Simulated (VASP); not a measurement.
# Sn32O31 (a cell with a defect) in VASP: a series of runs, part 3 of 3

VASP 6.6.1. The steps go on from the part before.

## 5. Single point, PBE, collinear spin

Contents of INCAR:

```
SYSTEM = Sn32O31
ALGO = Normal ; EDIFF = 1E-6
ENCUT = 520 ; GGA = PE
ISIF = 2 ; ISMEAR = 0
ISPIN = 2 ; LASPH = .True.
LCHARG = .False. ; LORBIT = 11
LREAL = Auto ; LUSENCCL = .False.
LWAVE = .False. ; MAGMOM = 0 0 0 0 0 0 0 0 0 0.2 0 0 0 0 0 0 0 0 0 0 0 0 0.2 0 0 0 0.2 0 0 0 0 0 0 0 0 0 0 0 0 0 0 0 0 0 0 0 0 0 0.2 0 0 0 0.2 0 0 0 0.2 0 0 0 0 0 0.2
NBANDS = 358 ; NELECT = 632.0
NELM = 150 ; PREC = Accurate
SIGMA = 0.05
```

Contents of KPOINTS:

```
k-points
0
Gamma
  1 1 1
  0 0 0
```

Contents of POSCAR:

```
Sn32O31
1.0
   -6.7100100000      0.0000000000     -8.4439400000
   -6.7100100000      0.0000000000      8.4439400000
    6.7100100000     11.3482080000      0.0000000000
Sn O
32 31
Direct
    0.9274789915      0.1889542012      0.1162951148
    0.9313291260      0.6858243799      0.6167586674
    0.4283737319      0.1875615457      0.1142070819
    0.9297132847      0.1836085526      0.6168452303
    0.6826718108      0.4331645651      0.6153384456
    0.4338242558      0.6870424818      0.6178149412
    0.9269629949      0.6859632041      0.1143256131
    0.6784300678      0.9364969448      0.1155040408
    0.4304470244      0.1846034062      0.6148605898
    0.1610566840      0.4375077432      0.5985528804
    0.6760872470      0.4372472206      0.1132833441
    0.4281866273      0.6864848686      0.1144890044
    0.1777333353      0.9373752118      0.1149623863
    0.6780934447      0.9357186292      0.6138304531
    0.1790661662      0.4371782660      0.1153892297
    0.1829933424      0.9327037722      0.6155168871
    0.0650746404      0.0725139821      0.3872754043
    0.0630654797      0.5712888475      0.8843396736
    0.5657164984      0.0704090928      0.3832616861
    0.0619121807      0.0730820803      0.8856562256
    0.8130621577      0.3209500580      0.8839873130
    0.5607804980      0.5717391486      0.8828517337
    0.0703919336      0.5577003257      0.3894366910
    0.8166458460      0.8195665060      0.3859313209
    0.5632366121      0.0709441282      0.8839725564
    0.3111945523      0.3222519857      0.8827409075
    0.8312177460      0.3197400294      0.3896007384
    0.5662478699      0.5701764174      0.3861147019
    0.3130767735      0.8174084484      0.3832561863
    0.8126852525      0.8238706634      0.8857375493
    0.3149621123      0.3232941422      0.3879953912
    0.3132682034      0.8214966890      0.8843954836
    0.0374957793      0.9089894816      0.9463807521
    0.5394920297      0.4074674101      0.4486919843
    0.0383318327      0.4079006640      0.9463328589
    0.7860443918      0.6593361654      0.9458997841
    0.5386388750      0.9081554340      0.9464610523
    0.0418431254      0.9101428001      0.4493782834
    0.7913105491      0.1533649078      0.4466921223
    0.5359055900      0.4075605326      0.9433794718
    0.2881609458      0.6573438134      0.9453194652
    0.7911416869      0.6568197107      0.4480441613
    0.5387390459      0.9048013948      0.4435135398
    0.2896242784      0.1575423338      0.4467992758
    0.7884929577      0.1579992011      0.9462847441
    0.2936947959      0.6554870423      0.4474019796
    0.2865914987      0.1600205765      0.9457594182
    0.8433025750      0.9640608139      0.0557258206
    0.8469784028      0.4602201397      0.5541551596
    0.3406945539      0.9623732216      0.0528171473
    0.8440509556      0.9592871105      0.5547630006
    0.5941228309      0.2086060924      0.5530877732
    0.3419078870      0.4623813571      0.5570896551
    0.8400451631      0.4612012033      0.0519617186
    0.5917058003      0.7112425811      0.0528401318
    0.3448311406      0.9590916034      0.5528478485
    0.0938686043      0.2154685840      0.5557875861
    0.5908437931      0.2119715062      0.0519072606
    0.3416466708      0.4612956302      0.0527495459
    0.0906409114      0.7122282717      0.0527853433
    0.5958702318      0.7109963244      0.5552663589
    0.0917778714      0.2125240816      0.0556718960
    0.0936238707      0.7073264911      0.5536113674
```

Command:

```console
$ cat potpaw_PBE.64/Sn_d/POTCAR potpaw_PBE.64/O/POTCAR > POTCAR
$ mpirun -np 1 vasp_gam > vasp.out
```

It took 5.1 min on 1 × NVIDIA H100 80GB with 1 thread of AMD EPYC 7R13 (Zen 3), shared host; peak memory 2.1 GiB.

The run converged. Its results:

* Free energy: -360.7354 eV
* Largest force: 0.633 eV/Å
* Net moment: 1.17 μB per cell
* Site moments: Sn +0.00, +0.01, +0.12, +0.09 (each value once); O +0.01, +0.00, +0.02 (each value once) μB
* Valence electrons inside the program's atomic spheres: Sn 12.13, 12.12, 12.09, 12.14 (each value once); O 4.98, 4.97 (each value once)

Forces in eV/Å, atoms in the order of the input:
```
Sn   0.000 -0.078 -0.098
Sn   0.006  0.123  0.164
Sn   0.054 -0.066 -0.025
Sn   0.095  0.207 -0.042
Sn   0.094  0.138  0.018
Sn  -0.141  0.190 -0.017
Sn  -0.049 -0.078 -0.031
Sn   0.010 -0.004 -0.018
Sn  -0.002  0.071 -0.079
Sn  -0.012  0.390 -0.498
Sn  -0.002 -0.128  0.010
Sn   0.004 -0.023 -0.083
Sn   0.001 -0.032 -0.077
Sn  -0.005  0.111 -0.018
Sn  -0.012 -0.004 -0.013
Sn  -0.076  0.137  0.040
Sn   0.049 -0.196 -0.203
Sn   0.057  0.018 -0.004
Sn   0.116  0.013 -0.041
Sn  -0.054 -0.006 -0.013
Sn  -0.027 -0.039 -0.079
Sn  -0.029  0.003 -0.041
Sn  -0.538  0.180  0.112
Sn  -0.012 -0.082  0.028
Sn   0.027 -0.037 -0.080
Sn   0.038  0.004 -0.037
Sn   0.540  0.157  0.108
Sn   0.016 -0.093  0.016
Sn  -0.087  0.023 -0.067
Sn   0.042 -0.004 -0.026
Sn  -0.053 -0.209 -0.225
Sn  -0.052  0.019 -0.001
O    0.000  0.009  0.011
O    0.035  0.005  0.040
O    0.004  0.017  0.041
O   -0.008  0.085  0.001
O   -0.006  0.013  0.043
O   -0.030 -0.003  0.027
O   -0.212 -0.078  0.196
O   -0.003  0.134 -0.026
O   -0.004 -0.017  0.018
O   -0.003  0.040 -0.081
O   -0.001 -0.096  0.143
O   -0.002  0.061  0.018
O    0.002  0.051  0.049
O    0.196 -0.066  0.187
O    0.003  0.082  0.001
O   -0.027  0.006  0.045
O   -0.032 -0.436 -0.221
O    0.012 -0.022  0.055
O   -0.039 -0.021  0.077
O   -0.029 -0.105  0.011
O    0.345 -0.027  0.256
O    0.007  0.071  0.049
O    0.022  0.052  0.058
O    0.032 -0.094  0.013
O   -0.323 -0.021  0.256
O   -0.010  0.066  0.047
O   -0.023  0.051  0.057
O   -0.016 -0.015  0.059
O    0.055 -0.013  0.073
O    0.027  0.009  0.048
O    0.031 -0.447 -0.232
```

Levels at points of the mesh, in eV from the Fermi level:
Spin up:
```csv
k point,band 314,band 315,band 316,band 317,band 318,band 319,band 320,band 321
"(0.00, 0.00, 0.00)",-0.41,-0.40,-0.07,-0.01,1.35,1.61,1.95,2.02
```
Spin down:
```
           k point  band 311  band 312  band 313  band 314  band 315  band 316  band 317  band 318  band 319  band 320
(0.00, 0.00, 0.00)     -0.54     -0.53     -0.52     -0.39     -0.39      0.01      0.28      1.50      1.68      1.99
```

Caveat: the k points lie up to 0.66 Å⁻¹ apart; the cell carries a net charge on a neutralising background, which shifts energy and pressure; the cell is charged against a uniform background, so pressure and absolute levels hang on convention; spin-orbit coupling is left out, which moves the levels of the heavy elements.
